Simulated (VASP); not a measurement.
# Al in VASP: notebook

The runs below take Al through single point, with PBE+D3(BJ).

Program: VASP 6.6.1. These are calculated values, not measurements. Logs are shortened: lines on timing, memory, paths and dates and some standing lists are left out, and cuts for length are marked.

## 1. The cell of the first run

The cell holds a slab with vacuum, 19 atoms: a = 5.728 Å, b = 8.591 Å, c = 16.677 Å, α = 90.00°, β = 90.00°, γ = 60.00°.

## 2. Single point, PBE+D3(BJ)

File INCAR:

```
  PREC = Accurate
  ENCUT = 400
  EDIFF = 1E-6
  ISMEAR = -1
  SIGMA = 0.1
  LREAL = F
  LASPH = T
  NELM = 120
  ALGO = Normal
  ISIF = 2
  LWAVE = F
  LCHARG = F
  GGA = PE
  IVDW = 12
  NBANDS = 44
  GGA_COMPAT = F
  NELMDL = -8
```

File KPOINTS:

```
Automatic mesh
0
Gamma
  3 2 1
```

File POSCAR:

```
Al
1.0
    5.7275650000      0.0000000000      0.0000000000
    4.2956740000      7.4403250000      0.0000000000
    0.0000000000      0.0000000000     16.6765370000
Al
19
Direct
    0.1666684695      0.1111107378      0.0599644878
    0.6666715249      0.1111107378      0.0599644878
    0.1666708227      0.4444429511      0.0599644878
    0.6666738781      0.4444429511      0.0599644878
    0.1666731759      0.7777751644      0.0599644878
    0.6666762313      0.7777751644      0.0599644878
   -0.2663055020      0.1831102808      0.2096238566
    0.2531508642      0.2034050932      0.1923540841
   -0.2060957476      0.5274903986      0.1907050606
    0.2341176505      0.5756200166      0.2466699171
   -0.2401004360      0.8888455813      0.2220724842
    0.2504620459      0.8859290421      0.1952383759
    0.0541171596      0.0236145598      0.3503245308
    0.4502815692      0.0926706831      0.3388713136
   -0.0180165226      0.3746072920      0.3140759979
    0.5351403212      0.3542049574      0.3576641841
   -0.1283630337      0.7682863316      0.3731590078
    0.4747210960      0.6715835666      0.3396988236
    0.4602942864      0.9086431036      0.4643709902
```

Potentials or basis: VASP PAW PBE potentials, release 64 (Al).

Launch:

```
$ cat potpaw_PBE.64/Al/POTCAR > POTCAR
$ mpirun -np 1 vasp_std > vasp.out
```

OUTCAR:

```text
PREC = Accurate
   ENCUT = 400
   EDIFF = 1E-6
   ISMEAR = -1
   LREAL = F
   LASPH = T
   NELM = 120
   ISIF = 2
   GGA = PE
   IVDW = 12
   NELMDL = -8
 IVDW          = 12

 ion  position               nearest neighbor table
   1  0.167  0.111  0.060-   8 2.48  12 2.85   4 2.86   2 2.86   3 2.86   5 2.86   2 2.86   6 2.86
                             7 3.35
   2  0.667  0.111  0.060-   7 2.65   1 2.86   3 2.86   4 2.86   6 2.86   5 2.86   1 2.86   8 3.04
                            11 3.20
   3  0.167  0.444  0.060-   6 2.86   4 2.86   2 2.86   5 2.86   1 2.86   4 2.86   9 2.88   8 2.90

   4  0.667  0.444  0.060-   9 2.51   1 2.86   3 2.86   5 2.86   6 2.86   2 2.86   3 2.86   7 3.25

   5  0.167  0.778  0.060-  12 2.57   6 2.86   4 2.86   3 2.86   1 2.86   2 2.86   6 2.86
   6  0.667  0.778  0.060-   3 2.86   5 2.86   4 2.86   2 2.86   5 2.86   1 2.86   9 2.89  11 3.00
                            12 3.07
   7  0.734  0.183  0.210-  11 2.47   2 2.65   8 2.68  12 2.79  16 2.81  13 2.87  14 3.02   8 3.08
                             9 3.16  15 3.18  10 3.21   4 3.25   1 3.35
   8  0.253  0.203  0.192-   1 2.48  15 2.53  14 2.66   7 2.68   9 2.71  12 2.74  11 2.85   3 2.90
                             2 3.04   7 3.08  10 3.27
   9  0.794  0.527  0.191-  15 2.39   4 2.51   8 2.71   3 2.88   6 2.89  10 2.91  18 2.96  11 3.06
                            12 3.10   7 3.16  10 3.16
  10  0.234  0.576  0.247-  18 2.47  16 2.60  11 2.73  17 2.84  12 2.85   9 2.91  15 2.97   9 3.16
                             7 3.21   8 3.27
  11  0.760  0.889  0.222-   7 2.47  14 2.63  17 2.68  10 2.73  12 2.83   8 2.85  12 2.96   6 3.00
                             9 3.06   2 3.20  13 3.27
  12  0.250  0.886  0.195-   5 2.57   8 2.74   7 2.79  13 2.83  11 2.83  10 2.85   1 2.85  18 2.91
                            11 2.96   6 3.07   9 3.10
  13  0.054  0.024  0.350-  14 2.62  18 2.77  19 2.78  12 2.83   7 2.87  17 2.89  15 2.90  16 2.91
                            14 3.21  11 3.27
  14  0.450  0.093  0.339-  16 2.54  15 2.60  19 2.61  13 2.62  11 2.63   8 2.66  17 2.68   7 3.02
                            13 3.21
  15  0.982  0.375  0.314-   9 2.39   8 2.53  14 2.60  16 2.75  18 2.78  13 2.90  10 2.97  16 3.17
                             7 3.18  17 3.27
  16  0.535  0.354  0.358-  14 2.54  18 2.59  10 2.60  15 2.75   7 2.81  13 2.91  15 3.17
  17  0.872  0.768  0.373-  19 2.55  11 2.68  14 2.68  18 2.84  10 2.84  13 2.89  18 3.17  15 3.27

  18  0.475  0.672  0.340-  10 2.47  16 2.59  13 2.77  15 2.78  17 2.84  19 2.88  12 2.91   9 2.96
                            17 3.17
  19  0.460  0.909  0.464-  17 2.55  14 2.61  13 2.78  18 2.88

  LATTYP: Found a simple monoclinic cell.
 ALAT       =     5.7275650000
 B/A-ratio  =     2.9116277161
 C/A-ratio  =     1.3228756151
 COS(beta)  =    -0.1889822093

  Lattice vectors:

 A1 = (   5.7275650000,   0.0000000000,   0.0000000000)
 A2 = (   0.0000000000,   0.0000000000, -16.6765370000)
[... 171 lines left out ...]
   NELECT =      57.0000    total number of electrons
   NUPDOWN=      -1.0000    fix difference up-down
   EMIN   =  10.00;   EMAX   =-10.00  energy-range for DOS
   EFERMI =   0.00;   METHOD = LEGACY
   ISMEAR =    -1;   SIGMA  =   0.10  broadening in eV -4-tet -1-fermi 0-gaus
   EFERMI_NEDOS =   21; number of points for ismear=-14 and -15
   IALGO  =     38    algorithm
   IMIX   =      4    mixing-type and parameters
     AMIX     =   0.40;   BMIX     =  1.00
     AMIX_MAG =   1.60;   BMIX_MAG =  1.00
  volume/ion in A,a.u.               =      37.40       252.41
  Fermi-wavevector in a.u.,A,eV,Ry     =   0.706009  1.334164  6.781815  0.498449
  Thomas-Fermi vector in A             =   1.791675
   LORBIT       =      0    0 simple, 1 ext, 2 COOP (PROOUT), +10 PAW based schemes
   GGA     = PE    functional components
   LHFCALC =     F    Hartree Fock is set to
   AEXX    =    0.0000 exact exchange contribution
   IVDW    =    12    specifies the selected vdW correction
   LEPSILON=     F    determine dielectric tensor
   LRPA    =     F    only Hartree local field effects (RPA)
 non-spin polarized calculation
  energy-cutoff  :      400.00
  volume of cell :      710.67
 maximum number of plane-waves:     12903
 NGX is ok and might be reduce to    40

 number of electron      57.0000000 magnetization

 Free energy of the ion-electron system (eV)
  ---------------------------------------------------
  ext. energy  EPLUGINS =         0.00000000
  ---------------------------------------------------
  free energy    TOTEN  =       -64.15132945 eV

  energy without entropy =      -63.87944747  energy(sigma->0) =      -64.01538846

 E-fermi :   1.1732     XC(G=0):  -5.7143

 val. band max:        1.1298174712   @ k =   0.0000   0.0000   0.0000
 cond. band min:       1.2466258918   @ k =   0.3333   0.0000   0.0000
 fundamental gap:      0.1168084206
 Fermi energy:         1.1731733708

 k-point     1 :       0.0000    0.0000    0.0000
  band No.  band energies     occupation
      1      -9.1457      2.00000
      2      -7.5887      2.00000
      3      -6.6066      2.00000
      4      -6.4475      2.00000
      5      -5.6178      2.00000
      6      -4.9689      2.00000
[... 161 lines left out ...]
     39       3.6299      0.00000
     40       3.6725      0.00000
 [bands above 40 left out]

------------------------ aborting loop because EDIFF is reached ----------------------------------------

 Edisp (eV)   -4.31585

 E8    (eV) :    -2.0045

  FORCE on cell =-STRESS in cart. coord.  units (eV):
  Direction    XX          YY          ZZ          XY          YZ          ZX
  --------------------------------------------------------------------------------------
  -------------------------------------------------------------------------------------
  Total      -5.25347    -1.84597     6.72985    -0.30112    -0.59802     3.33941
  in kB     -11.84374    -4.16167    15.17218    -0.67887    -1.34822     7.52857
  external pressure =       -0.28 kB  Pullay stress =        0.00 kB

 VOLUME and BASIS-vectors are now :
 -----------------------------------------------------------------------------
  energy-cutoff  :      400.00
  volume of cell :      710.67
      direct lattice vectors                 reciprocal lattice vectors
     5.727565000  0.000000000  0.000000000     0.174594265 -0.100802054  0.000000000
     4.295674000  7.440325000  0.000000000     0.000000000  0.134402731  0.000000000
     0.000000000  0.000000000 16.676537000     0.000000000  0.000000000  0.059964488

 POSITION                                       TOTAL-FORCE (eV/Angst)
 -----------------------------------------------------------------------------------
      1.43190      0.82670      1.00000        -0.497555     -0.295960     -0.776990
      4.29570      0.82670      1.00000        -0.167544     -0.116722     -0.029712
      2.86380      3.30680      1.00000         0.159884      0.064986      0.403815
      5.72760      3.30680      1.00000        -0.501130     -0.193904     -0.396502
      4.29570      5.78690      1.00000        -0.326817     -0.256985     -0.080152
      7.15950      5.78690      1.00000         0.018981      0.009838      0.374604
[... 11 lines left out ...]
      5.60390      4.99680      5.66500         0.960307      0.697435      0.631013
      6.53960      6.76060      7.74410        -0.625523     -0.210716      0.180956
 -----------------------------------------------------------------------------------
    total drift:                                0.000003      0.000019     -0.000001

  FREE ENERGIE OF THE ION-ELECTRON SYSTEM (eV)
  ---------------------------------------------------
  free  energy   TOTEN  =       -68.4671841749 eV

  energy  without entropy=      -68.1953021940  energy(sigma->0) =      -68.33124318
```

It used 220 s of CPU time on 1 thread of Intel(R) Xeon(R) Processor (Emerald Rapids), with other jobs on the host.

Results:

* Free energy: -68.4672 eV
* Largest force: 2.310 eV/Å
* Band gap on the k mesh: zero (an odd number of electrons rules out a gap without spin polarisation)
* Dispersion energy per atom: -0.227 eV

Forces in eV/Å, atoms in the order of the input:
```
Al  -0.498 -0.296 -0.777
Al  -0.168 -0.117 -0.030
Al   0.160  0.065  0.404
Al  -0.501 -0.194 -0.397
Al  -0.327 -0.257 -0.080
Al   0.019  0.010  0.375
Al   1.110  1.697  0.099
Al   0.454  0.093 -0.196
Al  -0.182  1.436 -0.723
Al  -0.809 -0.361 -1.429
Al  -0.630 -1.362 -0.980
Al   0.458 -0.366  0.398
Al  -0.709  0.190 -0.005
Al   0.487 -0.032  0.150
Al   0.100  0.002  2.308
Al   0.081 -0.175  0.347
Al   0.619 -0.820 -0.276
Al   0.960  0.697  0.631
Al  -0.626 -0.211  0.181
```

Caveat: the k points lie up to 0.42 Å⁻¹ apart, too coarse for converged energies and pressures of a metal; the atoms stand as in a frame of molecular dynamics; there is no dipole correction, which matters where the two faces differ.

[end of part 1 of 2]

The gap in the log of VASP goes by the Fermi energy; the results here count the filled bands.